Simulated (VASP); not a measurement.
# Au (Im-3m) in VASP: notebook

Au is run at these levels: PBE; tasks: single point.

Program: VASP 6.6.1. These are calculated values, not measurements. Logs are shortened: lines on timing, memory, paths and dates and some standing lists are left out, and cuts for length are marked.

## Step 1: The cell of the first run

Symmetry: Im-3m, No. 229, cubic system. Conventional cell: a = 3.281 Å, b = 3.281 Å, c = 3.281 Å, α = 90.00°, β = 90.00°, γ = 90.00°. Within 3.7 Å of Au (site symmetry m-3m) lie 14 Au at 2.84 to 3.28 Å.

This isn't the form of Au at room conditions, which is fcc.

## Step 2: Single point, PBE

File INCAR:

```
SYSTEM = Au
  PREC = Accurate
  ENCUT = 520
  EDIFF = 1E-7
  ISMEAR = -1
  SIGMA = 0.06122561905347299
  LREAL = .False.
  LASPH = .True.
  NELM = 80
  ALGO = Normal
  ISIF = 2
  LWAVE = .False.
  LCHARG = .False.
  GGA = PE
  NBANDS = 12
```

File KPOINTS:

```
Automatic mesh
0
Gamma
  46 46 46
  0 0 0
```

File POSCAR:

```
Au
1.0
   -1.6404837644      1.6404837644      1.6404837644
    1.6404837644     -1.6404837644      1.6404837644
    1.6404837644      1.6404837644     -1.6404837644
Au
1
Direct
    0.0000000000      0.0000000000      0.0000000000
```

Potentials or basis: VASP PAW PBE potentials, release 64 (Au).

On the command line:

```
$ cat potpaw_PBE.64/Au/POTCAR > POTCAR
$ mpirun -np 1 vasp_std > vasp.out
```

OUTCAR:

```text
SYSTEM = Au
   PREC = Accurate
   ENCUT = 520
   EDIFF = 1E-7
   ISMEAR = -1
   LREAL = .False.
   LASPH = .True.
   NELM = 80
   ISIF = 2
   GGA = PE

 ion  position               nearest neighbor table
   1  0.000  0.000  0.000-

  LATTYP: Found a body centered cubic cell.
 ALAT       =     3.2809675288

  Lattice vectors:

 A1 = (  -1.6404837644,   1.6404837644,   1.6404837644)
 A2 = (   1.6404837644,  -1.6404837644,   1.6404837644)
 A3 = (   1.6404837644,   1.6404837644,  -1.6404837644)

Analysis of symmetry for initial positions (statically):
=====================================================================
 Subroutine PRICEL returns:
 Original cell was already a primitive cell.

 Routine SETGRP: Setting up the symmetry group for a
 body centered cubic supercell.

 Subroutine GETGRP returns: Found 48 space group operations
 (whereof 48 operations were pure point group operations)
 out of a pool of 48 trial point group operations.

The static configuration has the point symmetry O_h .

Analysis of symmetry for dynamics (positions and initial velocities):
=====================================================================
 Subroutine PRICEL returns:
 Original cell was already a primitive cell.

 Routine SETGRP: Setting up the symmetry group for a
 body centered cubic supercell.

 Subroutine GETGRP returns: Found 48 space group operations
 (whereof 48 operations were pure point group operations)
 out of a pool of 48 trial point group operations.

The dynamic configuration has the point symmetry O_h .

 Subroutine INISYM returns: Found 48 space group operations
 (whereof 48 operations are pure point group operations),
 and found     1 'primitive' translations

----------------------------------------------------------------------------------------

                                     Primitive cell

  volume of cell :      17.6594

  direct lattice vectors                    reciprocal lattice vectors
    -1.640483764  1.640483764  1.640483764     0.000000000  0.304788143  0.304788143
     1.640483764 -1.640483764  1.640483764     0.304788143  0.000000000  0.304788143
     1.640483764  1.640483764 -1.640483764     0.304788143  0.304788143  0.000000000

  length of vectors
     2.841401229  2.841401229  2.841401229     0.431035525  0.431035525  0.431035525

  position of ions in fractional coordinates (direct lattice)
     0.000000000  0.000000000  0.000000000

  ion indices of the primitive-cell ions
   primitive index   ion index
                 1           1

----------------------------------------------------------------------------------------

 KPOINTS: Automatic mesh

Automatic generation of k-mesh.
 Grid dimensions read from file:
 generate k-points for:   46   46   46

 Generating k-lattice:

  Cartesian coordinates                     Fractional coordinates (reciprocal lattice)
     0.000000000  0.006625829  0.006625829     0.021739130  0.000000000  0.000000000
     0.006625829  0.000000000  0.006625829     0.000000000  0.021739130  0.000000000
     0.006625829  0.006625829  0.000000000     0.000000000  0.000000000  0.021739130

  Length of vectors
     0.009370338  0.009370338  0.009370338

  Shift w.r.t. Gamma in fractional coordinates (k-lattice)
     0.000000000  0.000000000  0.000000000

 Subroutine IBZKPT returns following result:
 ===========================================

 Found   2456 irreducible k-points:

 Following reciprocal coordinates:
            Coordinates               Weight
  0.000000  0.000000  0.000000      1.000000
  0.021739  0.000000  0.000000     12.000000
  0.043478  0.000000  0.000000     12.000000
  0.065217  0.000000  0.000000     12.000000
  0.086957  0.000000  0.000000     12.000000
  0.108696  0.000000  0.000000     12.000000
[... 16 lines left out ...]
  0.478261  0.000000  0.000000     12.000000
  0.500000  0.000000  0.000000      6.000000
 [... further k-points ...]
   k-points           NKPTS =   2456   k-points in BZ     NKDIM =   2456   number of bands    NBANDS=     12
   number of dos      NEDOS =    301   number of ions     NIONS =      1
   total plane-waves  NPLWV =  13824
   dimension x,y,z NGX =    24 NGY =   24 NGZ =   24
   dimension x,y,z NGXF=    48 NGYF=   48 NGZF=   48
   ions per type =               1
   NGX,Y,Z   is equivalent  to a cutoff of  14.04, 14.04, 14.04 a.u.
   NGXF,Y,Z  is equivalent  to a cutoff of  28.08, 28.08, 28.08 a.u.
 SYSTEM =  Au
   PREC   = accura    normal or accurate (medium, high low for compatibility)
   ISTART =      0    job   : 0-new  1-cont  2-samecut
   ICHARG =      2    charge: 1-file 2-atom 10-const
   ISPIN  =      1    spin polarized calculation?
   LNONCOLLINEAR =      F non collinear calculations
   LSORBIT =      F    spin-orbit coupling
   LASPH  =      T    aspherical Exc in radial PAW
   ENCUT  =  520.0 eV  38.22 Ry    6.18 a.u.   5.28  5.28  5.28*2*pi/ulx,y,z
   NELM   =     80;   NELMIN=  2; NELMDL= -5     # of ELM steps
   EDIFF  = 0.1E-06   stopping-criterion for ELM
   LREAL  =      F    real-space projection
   EDIFFG = 0.1E-05   stopping-criterion for IOM
   NSW    =      0    number of steps for IOM
   IBRION =     -1    ionic relax: 0-MD 1-quasi-New 2-CG
   NFREE  =      0    steps in history (QN), initial steepest desc. (CG)
   ISIF   =      2    stress and relaxation
   ISYM   =      2    0-nonsym 1-usesym 2-fastsym
   POTIM  = 0.5000    time-step for ionic-motion
   TEBEG  =    0.0;   TEEND  =   0.0 temperature during run
   PSTRESS=    0.0 pullay stress
   NELECT =      11.0000    total number of electrons
   NUPDOWN=      -1.0000    fix difference up-down
   EMIN   =  10.00;   EMAX   =-10.00  energy-range for DOS
   EFERMI =   0.00;   METHOD = LEGACY
   ISMEAR =    -1;   SIGMA  =   0.06  broadening in eV -4-tet -1-fermi 0-gaus
   EFERMI_NEDOS =   21; number of points for ismear=-14 and -15
   IALGO  =     38    algorithm
   IMIX   =      4    mixing-type and parameters
     AMIX     =   0.40;   BMIX     =  1.00
     AMIX_MAG =   1.60;   BMIX_MAG =  1.00
  volume/ion in A,a.u.               =      17.66       119.17
  Fermi-wavevector in a.u.,A,eV,Ry     =   1.398129  2.642080 26.596174  1.954764
  Thomas-Fermi vector in A             =   2.521317
   LORBIT       =      0    0 simple, 1 ext, 2 COOP (PROOUT), +10 PAW based schemes
   GGA     = PE    functional components
   LHFCALC =     F    Hartree Fock is set to
   AEXX    =    0.0000 exact exchange contribution
   IVDW    =     0    specifies the selected vdW correction
   LEPSILON=     F    determine dielectric tensor
   LRPA    =     F    only Hartree local field effects (RPA)
 non-spin polarized calculation
  energy-cutoff  :      520.00
  volume of cell :       17.66
 maximum number of plane-waves:       490
 NGX is ok and might be reduce to    24

 number of electron      11.0000001 magnetization

 Free energy of the ion-electron system (eV)
  ---------------------------------------------------
  ext. energy  EPLUGINS =         0.00000000
  ---------------------------------------------------
  free energy    TOTEN  =        -3.19902905 eV

  energy without entropy =       -3.19562958  energy(sigma->0) =       -3.19732932

 E-fermi :   8.8793     XC(G=0): -12.5062

 val. band max:        8.8742441324   @ k =  -0.4565   0.4783   0.0652
 cond. band min:       8.8799049384   @ k =  -0.4130   0.4130   0.1739
 fundamental gap:      0.0056608060
 Fermi energy:         8.8792944451

 k-point     1 :       0.0000    0.0000    0.0000
  band No.  band energies     occupation
      1      -0.5819      2.00000
      2       4.2162      2.00000
      3       4.2162      2.00000
      4       4.2162      2.00000
      5       6.0420      2.00000
      6       6.0420      2.00000
      7      25.4080      0.00000
      8      25.4080      0.00000
      9      25.4080      0.00000
     10      32.5992      0.00000
     11      32.5992      0.00000
     12      32.5992      0.00000

 k-point     2 :       0.0217    0.0000    0.0000
  band No.  band energies     occupation
      1      -0.5649      2.00000
      2       4.2109      2.00000
      3       4.2168      2.00000
      4       4.2280      2.00000
      5       6.0354      2.00000
      6       6.0424      2.00000
      7      25.4069      0.00000
      8      25.4133      0.00000
      9      25.4294      0.00000
     10      32.2231      0.00000
     11      32.3157      0.00000
     12      32.5351      0.00000

 k-point     3 :       0.0435    0.0000    0.0000
  band No.  band energies     occupation
      1      -0.5140      2.00000
      2       4.1950      2.00000
      3       4.2184      2.00000
      4       4.2632      2.00000
      5       6.0160      2.00000
      6       6.0435      2.00000
      7      25.3993      0.00000
      8      25.4269      0.00000
      9      25.4933      0.00000
     10      31.6200      0.00000
     11      31.7278      0.00000
     12      32.3469      0.00000

 k-point     4 :       0.0652    0.0000    0.0000
  band No.  band energies     occupation
      1      -0.4297      2.00000
      2       4.1689      2.00000
      3       4.2207      2.00000
      4       4.3216      2.00000
      5       5.9855      2.00000
      6       6.0453      2.00000
      7      25.3715      0.00000
      8      25.4415      0.00000
      9      25.5989      0.00000
     10      31.0320      0.00000
     11      31.0378      0.00000
     12      32.0450      0.00000

 k-point     5 :       0.0870    0.0000    0.0000
  band No.  band energies     occupation
      1      -0.3131      2.00000
      2       4.1334      2.00000
      3       4.2234      2.00000
      4       4.4027      2.00000
      5       5.9466      2.00000
      6       6.0480      2.00000
      7      25.2982      0.00000
      8      25.4444      0.00000
      9      25.7448      0.00000
     10      30.3326      0.00000
     11      30.5065      0.00000
     12      31.6444      0.00000
[... 228 lines left out ...]
      1       1.9778      2.00000
      2       3.2261      2.00000
      3       5.8629      2.00000
      4       6.2164      2.00000
      5       7.3133      2.00000
      6       7.4977      2.00000
      7      13.4784      0.00000
      8      21.4557      0.00000
      9      22.9523      0.00000
     10      30.0360      0.00000
     11      30.4036      0.00000
     12      32.0195      0.00000

 k-point    22 :       0.4565    0.0000    0.0000
  band No.  band energies     occupation
      1       1.9720      2.00000
      2       3.2047      2.00000
      3       5.8854      2.00000
      4       6.2233      2.00000
      5       7.4137      2.00000
      6       7.9473      2.00000
      7      12.8665      0.00000
      8      21.3491      0.00000
      9      22.7450      0.00000
     10      30.1413      0.00000
     11      30.5406      0.00000
     12      31.8486      0.00000

 k-point    23 :       0.4783    0.0000    0.0000
  band No.  band energies     occupation
      1       1.9674      2.00000
      2       3.1918      2.00000
      3       5.8985      2.00000
      4       6.2275      2.00000
      5       7.4759      2.00000
      6       8.2872      1.99987
      7      12.4308      0.00000
      8      21.2847      0.00000
      9      22.6186      0.00000
     10      30.2131      0.00000
     11      30.6243      0.00000
     12      31.7373      0.00000

 k-point    24 :       0.5000    0.0000    0.0000
  band No.  band energies     occupation
      1       1.9657      2.00000
      2       3.1875      2.00000
      3       5.9028      2.00000
      4       6.2290      2.00000
      5       7.4969      2.00000
      6       8.4188      1.99892
      7      12.2675      0.00000
      8      21.2632      0.00000
      9      22.5762      0.00000
     10      30.2390      0.00000
     11      30.6524      0.00000
     12      31.6982      0.00000

 [... further k-points ...]
[... 5 lines left out ...]
  --------------------------------------------------------------------------------------
  -------------------------------------------------------------------------------------
  Total        0.3073941      0.3073941      0.3073941      0.0000000      0.0000000      0.0000000
  in kB       27.8888326     27.8888326     27.8888326      0.0000000      0.0000000      0.0000000
  external PRESSURE =      27.8888326 kB  Pullay stress =       0.0000000 kB

 VOLUME and BASIS-vectors are now :
 -----------------------------------------------------------------------------
  energy-cutoff  :      520.00
  volume of cell :       17.66
      direct lattice vectors                 reciprocal lattice vectors
    -1.640483764  1.640483764  1.640483764     0.000000000  0.304788143  0.304788143
     1.640483764 -1.640483764  1.640483764     0.304788143  0.000000000  0.304788143
     1.640483764  1.640483764 -1.640483764     0.304788143  0.304788143  0.000000000

 POSITION                                       TOTAL-FORCE (eV/Angst)
 -----------------------------------------------------------------------------------
      0.00000      0.00000      0.00000        -0.000000     -0.000000     -0.000000
 -----------------------------------------------------------------------------------
    total drift:                               -0.000000      0.000000     -0.000000

  FREE ENERGIE OF THE ION-ELECTRON SYSTEM (eV)
  ---------------------------------------------------
  free  energy   TOTEN  =        -3.1990290503 eV

  energy  without entropy=       -3.1956295849  energy(sigma->0) =       -3.19732932
```

It took 3.3 min on 1 thread of Intel Xeon Platinum 8488C (Sapphire Rapids), shared host; peak memory 0.58 GiB.

Results:

```yaml
Free_energy: -3.1990 eV
Pressure: 2.8 GPa
Band_gap_on_the_k_mesh: zero (an odd number of electrons rules out a gap without spin polarisation)
```

Levels at points of the mesh, in eV from the Fermi level:
```tsv
k point	band 4	band 5	band 6	band 7	band 8	band 9
(0.00, 0.00, 0.00)	-4.66	-2.84	-2.84	16.53	16.53	16.53
(0.50, 0.00, 0.00)	-2.65	-1.38	-0.46	3.39	12.38	13.70
(0.50, 0.50, 0.50)	-1.74	-1.74	6.29	6.29	6.29	9.34
```

Caveat: spin-orbit coupling is left out, which moves the levels of the heavy elements.

## Step 3: Single point, PBE

This run uses another cell than the first one, of 18.02 Å³/atom.

File INCAR:

```
SYSTEM = Au
  PREC = Accurate
  ENCUT = 520
  EDIFF = 1E-6
  ISMEAR = -1
  SIGMA = 0.06122561905347299
  LREAL = .FALSE.
  LASPH = .TRUE.
  NELM = 80
  ALGO = Normal
  ISIF = 2
  LWAVE = .FALSE.
  LCHARG = .TRUE.
  GGA = PE
  LELF = .TRUE.
  LVHAR = .TRUE.
  NBANDS = 12
```

File KPOINTS:

```
Automatic mesh
0
G
  46 46 46
  0 0 0
```

File POSCAR:

```
Au
1.0
   -1.6515684504      1.6515684504      1.6515684504
    1.6515684504     -1.6515684504      1.6515684504
    1.6515684504      1.6515684504     -1.6515684504
Au
1
Direct
    0.0000000000      0.0000000000      0.0000000000
```

Potentials or basis: VASP PAW PBE potentials, release 64 (Au).

On the command line:

```
$ cat potpaw_PBE.64/Au/POTCAR > POTCAR
$ mpirun -np 1 vasp_std > vasp.out
```

Wall time 3.1 min (1 thread of Intel Xeon Platinum 8488C (Sapphire Rapids), shared host); peak memory 0.59 GiB.

The run converged. Its results:

- Free energy: -3.2022 eV
- Pressure: -0.1 GPa
- Band gap on the k mesh: zero (an odd number of electrons rules out a gap without spin polarisation)

Levels at points of the mesh, in eV from the Fermi level:
```csv
k point,band 2,band 3,band 4,band 5,band 6,band 7,band 8,band 9,band 10,band 11
"(0.00, 0.00, 0.00)",-4.56,-4.56,-4.56,-2.79,-2.79,16.52,16.52,16.52,23.35,23.35
"(0.50, 0.00, 0.00)",-5.55,-2.93,-2.62,-1.39,-0.38,3.27,12.36,13.55,21.06,21.50
"(0.50, 0.50, 0.50)",-6.33,-1.74,-1.74,-1.74,6.27,6.27,6.27,9.10,15.44,15.44
```

Caveat: spin-orbit coupling is left out, which moves the levels of the heavy elements.
